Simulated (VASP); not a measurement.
A run of VASP 6.6.1:

The input INCAR:

```
SYSTEM = Mg4Si4P9
PREC = Accurate ; ENCUT = 520
EDIFF = 1E-6 ; ISMEAR = -1
SIGMA = 0.05 ; LREAL = .FALSE.
LASPH = .TRUE. ; NELM = 120
ALGO = Normal ; ISIF = 2
LWAVE = .FALSE. ; LCHARG = .FALSE.
GGA = PS ; NELECT = 70.0
NBANDS = 48 ; GGA_COMPAT = .FALSE.
```

File KPOINTS:

```
Automatic mesh
0
Gamma
  2 2 2
  0.5 0.5 0.5
```

POSCAR

```
Mg4Si4P9
1.0
    5.7329520000     -0.0000350000     -0.0000070000
   -0.0000350000      5.7329520000     -0.0000070000
   -0.0000120000     -0.0000120000     10.0822180000
Mg Si P
4 4 9
Direct
    0.0217210000      0.0002530000      0.9835280000
    0.9908140000      0.4917500000      0.2432150000
    0.4944680000      0.9854540000      0.7541690000
    0.5212020000      0.5033050000      0.4995140000
    0.9977340000      0.0024820000      0.5014070000
    0.4652990000      0.9949240000      0.2633140000
    0.5031240000      0.4812860000      0.0043490000
    0.0098840000      0.4760670000      0.7579110000
    0.2827210000      0.2408410000      0.1283820000
    0.0758950000      0.0953130000      0.6163530000
    0.6984980000      0.7333970000      0.1316890000
    0.7384570000      0.2250720000      0.3722170000
    0.2488560000      0.7898340000      0.3854550000
    0.2391140000      0.6796240000      0.8773170000
    0.8208160000      0.7555090000      0.6299670000
    0.7302810000      0.2758390000      0.8832630000
    0.3204950000      0.3983080000      0.6252310000
```

Potentials or basis: VASP PAW PBE potentials, release 64 (Mg, Si, P).

Run with:

```sh
$ cat potpaw_PBE.64/Mg/POTCAR potpaw_PBE.64/Si/POTCAR potpaw_PBE.64/P/POTCAR > POTCAR
$ mpirun -np 1 vasp_std > vasp.out
```

Hardware: 1 thread of Intel(R) Xeon(R) Processor (Emerald Rapids), with other jobs on the host.

Problem. How long does it take, and how much memory?

Solution. Wall time 2.2 min on 1 thread of Intel(R) Xeon(R) Processor (Emerald Rapids), with other jobs on the host, peak memory 0.46 GiB. Counts: scf iterations 16, k points 4.
